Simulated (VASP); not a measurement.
# TiSi2 (Fddd) in VASP: single point with PBE

Aim: the single point of TiSi2 with PBE.

Everything below comes from runs of VASP 6.6.1. Logs are shortened: lines on timing, memory, paths and dates and some standing lists are left out, and cuts for length are marked.

### 1 The cell of the first run

It takes space group Fddd (No. 70, orthorhombic). Conventional cell: a = 4.808 Å, b = 8.272 Å, c = 8.556 Å, α = 90.00°, β = 90.00°, γ = 90.00°. Ti (site symmetry 222) has 10 Si at 2.56 to 2.79 Å and 4 Ti at 3.21 Å within 3.4 Å. Si (site symmetry 2) has 9 Si at 2.53 to 3.21 Å and 5 Ti at 2.56 to 2.79 Å within 3.3 Å.

### 2 Single point, PBE

Input file INCAR:

```
PREC = Accurate
ENCUT = 520
EDIFF = 1E-6
ISMEAR = 1
SIGMA = 0.1
LREAL = Auto
LASPH = True
NELM = 60
ALGO = Normal
ISIF = 2
LWAVE = False
LCHARG = True
GGA = PE
LELF = True
LVHAR = True
ISYM = 0
NBANDS = 190
LUSENCCL = False
```

Input file KPOINTS:

```
regular mesh
0
Gamma
  4 4 3
```

Input file POSCAR:

```
TiSi2
1.0
    4.8081252051      8.2721766667      0.0000000000
    4.8081252051     -8.2721766667      0.0000000000
   -4.8081252051      0.0000000000     -8.5559772538
Ti Si
16 32
Direct
    0.2500000000      0.2500000000      0.0000000000
    0.3750000000      0.1250000000      0.2500000000
    0.2500000000      0.2500000000      0.5000000000
    0.3750000000      0.1250000000      0.7500000000
    0.2500000000      0.7500000000      0.0000000000
    0.3750000000      0.6250000000      0.2500000000
    0.2500000000      0.7500000000      0.5000000000
    0.3750000000      0.6250000000      0.7500000000
    0.7500000000      0.2500000000      0.0000000000
    0.8750000000      0.1250000000      0.2500000000
    0.7500000000      0.2500000000      0.5000000000
    0.8750000000      0.1250000000      0.7500000000
    0.7500000000      0.7500000000      0.0000000000
    0.8750000000      0.6250000000      0.2500000000
    0.7500000000      0.7500000000      0.5000000000
    0.8750000000      0.6250000000      0.7500000000
    0.4183743433      0.0816256567      0.0000000000
    0.0816256567      0.4183743433      0.0000000000
    0.0433743433      0.4566256567      0.2500000000
    0.2066256567      0.2933743433      0.2500000000
    0.4183743433      0.0816256567      0.5000000000
    0.0816256567      0.4183743433      0.5000000000
    0.0433743433      0.4566256567      0.7500000000
    0.2066256567      0.2933743433      0.7500000000
    0.4183743433      0.5816256567      0.0000000000
    0.0816256567      0.9183743433      0.0000000000
    0.0433743433      0.9566256567      0.2500000000
    0.2066256567      0.7933743433      0.2500000000
    0.4183743433      0.5816256567      0.5000000000
    0.0816256567      0.9183743433      0.5000000000
    0.0433743433      0.9566256567      0.7500000000
    0.2066256567      0.7933743433      0.7500000000
    0.9183743433      0.0816256567      0.0000000000
    0.5816256567      0.4183743433      0.0000000000
    0.5433743433      0.4566256567      0.2500000000
    0.7066256567      0.2933743433      0.2500000000
    0.9183743433      0.0816256567      0.5000000000
    0.5816256567      0.4183743433      0.5000000000
    0.5433743433      0.4566256567      0.7500000000
    0.7066256567      0.2933743433      0.7500000000
    0.9183743433      0.5816256567      0.0000000000
    0.5816256567      0.9183743433      0.0000000000
    0.5433743433      0.9566256567      0.2500000000
    0.7066256567      0.7933743433      0.2500000000
    0.9183743433      0.5816256567      0.5000000000
    0.5816256567      0.9183743433      0.5000000000
    0.5433743433      0.9566256567      0.7500000000
    0.7066256567      0.7933743433      0.7500000000
```

Potentials or basis: VASP PAW PBE potentials, release 64 (Ti_sv, Si).

On the command line:

```sh
$ cat potpaw_PBE.64/Ti_sv/POTCAR potpaw_PBE.64/Si/POTCAR > POTCAR
$ mpirun -np 1 vasp_std > vasp.out
```

OUTCAR:

```text
PREC = Accurate
   ENCUT = 520
   EDIFF = 1E-6
   ISMEAR = 1
   LREAL = Auto
   LASPH = True
   NELM = 60
   ISIF = 2
   GGA = PE
   ISYM = 0

 ion  position               nearest neighbor table
   1  0.250  0.250  0.000-  20 2.56  24 2.56  31 2.56  35 2.56  25 2.76  33 2.76  34 2.76  26 2.76
                            17 2.79  18 2.79
   2  0.375  0.125  0.250-  17 2.56  21 2.56  26 2.56  38 2.56  28 2.76  35 2.76  36 2.76  27 2.76
                            20 2.79  43 2.79
   3  0.250  0.250  0.500-  20 2.56  24 2.56  27 2.56  39 2.56  30 2.76  37 2.76  38 2.76  29 2.76
                            22 2.79  21 2.79
   4  0.375  0.125  0.750-  17 2.56  21 2.56  30 2.56  34 2.56  32 2.76  31 2.76  39 2.76  40 2.76
                            24 2.79  47 2.79
   5  0.250  0.750  0.000-  23 2.56  28 2.56  32 2.56  43 2.56  17 2.76  41 2.76  42 2.76  18 2.76
                            26 2.79  25 2.79
   6  0.375  0.625  0.250-  18 2.56  25 2.56  29 2.56  46 2.56  20 2.76  43 2.76  44 2.76  19 2.76
                            35 2.79  28 2.79
   7  0.250  0.750  0.500-  19 2.56  28 2.56  32 2.56  47 2.56  22 2.76  45 2.76  46 2.76  21 2.76
                            29 2.79  30 2.79
   8  0.375  0.625  0.750-  22 2.56  25 2.56  29 2.56  42 2.56  24 2.76  23 2.76  47 2.76  48 2.76
                            39 2.79  32 2.79
   9  0.750  0.250  0.000-  19 2.56  36 2.56  40 2.56  47 2.56  17 2.76  41 2.76  42 2.76  18 2.76
[... 65 lines left out ...]
  42  0.582  0.918  0.000-  43 2.53  47 2.53   8 2.56  10 2.56  17 2.70   5 2.76   9 2.76  13 2.79
                            25 2.80  33 2.80
  43  0.543  0.957  0.250-  42 2.53  46 2.53   5 2.56  11 2.56  44 2.70   6 2.76  10 2.76   2 2.79
                            36 2.80  28 2.80
  44  0.707  0.793  0.250-  25 2.53  37 2.53  13 2.56  15 2.56  43 2.70  10 2.76   6 2.76  14 2.79
                            27 2.80  35 2.80
  45  0.918  0.582  0.500-  32 2.53  36 2.53  14 2.56  16 2.56  22 2.70  11 2.76   7 2.76  15 2.79
                            30 2.80  38 2.80
  46  0.582  0.918  0.500-  43 2.53  47 2.53   6 2.56  12 2.56  21 2.70   7 2.76  11 2.76  15 2.79
                            29 2.80  37 2.80
  47  0.543  0.957  0.750-  42 2.53  46 2.53   7 2.56   9 2.56  48 2.70  12 2.76   8 2.76   4 2.79
                            40 2.80  32 2.80
  48  0.707  0.793  0.750-  29 2.53  33 2.53  13 2.56  15 2.56  47 2.70  12 2.76   8 2.76  16 2.79
                            39 2.80  31 2.80

IMPORTANT INFORMATION: All symmetrisations will be switched off!
NOSYMM: (Re-)initialisation of all symmetry stuff for point group C_1.

----------------------------------------------------------------------------------------

                                     Primitive cell

  volume of cell :     680.6051

  direct lattice vectors                    reciprocal lattice vectors
     4.808125205  8.272176667  0.000000000     0.103990636  0.060443583 -0.058438678
     4.808125205 -8.272176667  0.000000000     0.103990636 -0.060443583 -0.058438678
    -4.808125205  0.000000000 -8.555977254     0.000000000  0.000000000 -0.116877356

  length of vectors
     9.568018332  9.568018332  9.814418717     0.133725683  0.133725683  0.116877356
[... 213 lines left out ...]
   IMIX   =      4    mixing-type and parameters
     AMIX     =   0.40;   BMIX     =  1.00
     AMIX_MAG =   1.60;   BMIX_MAG =  1.00
  volume/ion in A,a.u.               =      14.18        95.69
  Fermi-wavevector in a.u.,A,eV,Ry     =   1.272994  2.405610 22.048435  1.620514
  Thomas-Fermi vector in A             =   2.405842
   LORBIT       =      0    0 simple, 1 ext, 2 COOP (PROOUT), +10 PAW based schemes
   GGA     = PE    functional components
   LHFCALC =     F    Hartree Fock is set to
   AEXX    =    0.0000 exact exchange contribution
   IVDW    =     0    specifies the selected vdW correction
   LEPSILON=     F    determine dielectric tensor
   LRPA    =     F    only Hartree local field effects (RPA)
 non-spin polarized calculation
 Methfessel and Paxton  Order N= 1 SIGMA  =   0.10
  energy-cutoff  :      520.00
  volume of cell :      680.61
 maximum number of plane-waves:     18350
   NGX = 35   NGY = 35   NGZ = 37

 number of electron     320.0000025 magnetization

 Free energy of the ion-electron system (eV)
  ---------------------------------------------------
  ext. energy  EPLUGINS =         0.00000000
  ---------------------------------------------------
  free energy    TOTEN  =      -325.67030308 eV

  energy without entropy =     -325.66418468  energy(sigma->0) =     -325.66826361

 E-fermi :  10.0270     XC(G=0): -11.6741

 val. band max:       10.0207851416   @ k =   0.2500   0.0000   0.3333
 cond. band min:      10.0329983800   @ k =   0.2500   0.2500   0.0000
 fundamental gap:      0.0122132384
 Fermi energy:        10.0270021333

 k-point     1 :       0.0000    0.0000    0.0000
  band No.  band energies     occupation
      1     -46.2925      2.00000
      2     -46.2856      2.00000
      3     -46.2855      2.00000
      4     -46.2855      2.00000
      5     -46.2854      2.00000
      6     -46.2791      2.00000
[... 4189 lines left out ...]
    171      11.3154     -0.00000
    172      11.3483     -0.00000

 [... further k-points ...]

 [bands above 172 left out]

------------------------ aborting loop because EDIFF is reached ----------------------------------------

  FORCE on cell =-STRESS in cart. coord.  units (eV):
  Direction    XX          YY          ZZ          XY          YZ          ZX
  --------------------------------------------------------------------------------------
  -------------------------------------------------------------------------------------
  Total       -0.2535890      0.3104837     -0.2037090     -0.0000074      0.0000928     -1.5993111
  in kB       -0.5969608      0.7308937     -0.4795409     -0.0000173      0.0002184     -3.7648558
  external PRESSURE =      -0.1152027 kB  Pullay stress =       0.0000000 kB

 VOLUME and BASIS-vectors are now :
 -----------------------------------------------------------------------------
  energy-cutoff  :      520.00
  volume of cell :      680.61
      direct lattice vectors                 reciprocal lattice vectors
     4.808125205  8.272176667  0.000000000     0.103990636  0.060443583 -0.058438678
     4.808125205 -8.272176667  0.000000000     0.103990636 -0.060443583 -0.058438678
    -4.808125205  0.000000000 -8.555977254     0.000000000  0.000000000 -0.116877356

 POSITION                                       TOTAL-FORCE (eV/Angst)
 -----------------------------------------------------------------------------------
      2.40406      0.00000      0.00000        -0.000032     -0.034248     -0.000016
      1.20203      2.06804     -2.13899         0.000013      0.034248     -0.000018
      0.00000      0.00000     -4.27799         0.000025     -0.034246     -0.000005
     -1.20203      2.06804     -6.41698        -0.000000      0.034250     -0.000008
      4.80813     -4.13609      0.00000         0.000021     -0.034255     -0.000017
      3.60609     -2.06804     -2.13899        -0.000011      0.034247      0.000012
[... 40 lines left out ...]
      3.60609     -3.41849     -6.41698        -0.000050      0.008187      0.000138
      3.60609     -0.71760     -6.41698         0.000011     -0.003354     -0.000002
 -----------------------------------------------------------------------------------
    total drift:                                0.000015      0.000008     -0.000066

  FREE ENERGIE OF THE ION-ELECTRON SYSTEM (eV)
  ---------------------------------------------------
  free  energy   TOTEN  =      -325.6703030761 eV

  energy  without entropy=     -325.6641846813  energy(sigma->0) =     -325.66826361
```

Run time: 20 min. Hardware: 1 × NVIDIA H100 80GB with 1 thread of AMD EPYC 7R13 (Zen 3), shared host; peak memory 3 GiB.

Results:

* Free energy: -325.6703 eV
* Pressure: 0.0 GPa
* Largest force: 0.034 eV/Å
* Band gap on the k mesh: zero (bands 160 and 161 overlap by 0.49 eV)

Forces in eV/Å, atoms in the order of the input:
```
Ti   0.000 -0.034  0.000
Ti   0.000  0.034  0.000
Ti   0.000 -0.034  0.000
Ti   0.000  0.034  0.000
Ti   0.000 -0.034  0.000
Ti   0.000  0.034  0.000
Ti   0.000 -0.034  0.000
Ti   0.000  0.034  0.000
Ti   0.000 -0.034  0.000
Ti   0.000  0.034  0.000
Ti   0.000 -0.034  0.000
Ti   0.000  0.034  0.000
Ti   0.000 -0.034  0.000
Ti   0.000  0.034  0.000
Ti   0.000 -0.034  0.000
Ti   0.000  0.034  0.000
Si   0.000  0.003  0.000
Si   0.000 -0.008  0.000
Si   0.000  0.008  0.000
Si   0.000 -0.003  0.000
Si   0.000  0.003  0.000
Si   0.000 -0.008  0.000
Si   0.000  0.008  0.000
Si   0.000 -0.003  0.000
Si   0.000  0.003  0.000
Si   0.000 -0.008  0.000
Si   0.000  0.008  0.000
Si   0.000 -0.003  0.000
Si   0.000  0.003  0.000
Si   0.000 -0.008  0.000
Si   0.000  0.008  0.000
Si   0.000 -0.003  0.000
Si   0.000  0.003  0.000
Si   0.000 -0.008  0.000
Si   0.000  0.008  0.000
Si   0.000 -0.003  0.000
Si   0.000  0.003  0.000
Si   0.000 -0.008  0.000
Si   0.000  0.008  0.000
Si   0.000 -0.003  0.000
Si   0.000  0.003  0.000
Si   0.000 -0.008  0.000
Si   0.000  0.008  0.000
Si   0.000 -0.003  0.000
Si   0.000  0.003  0.000
Si   0.000 -0.008  0.000
Si   0.000  0.008  0.000
Si   0.000 -0.003  0.000
```

Levels at points of the mesh, in eV from the Fermi level:
```tsv
k point	band 157	band 158	band 159	band 160	band 161	band 162	band 163	band 164
(0.00, 0.00, 0.00)	-0.02	0.14	0.14	0.14	0.14	0.75	0.75	0.85
(0.50, 0.00, 0.00)	-0.39	-0.39	-0.24	-0.24	0.32	0.32	0.39	0.39
(0.00, 0.50, 0.00)	-0.39	-0.39	-0.24	-0.24	0.32	0.32	0.39	0.39
(0.50, 0.50, 0.00)	-0.46	-0.46	-0.07	-0.07	-0.07	-0.07	0.72	0.72
```
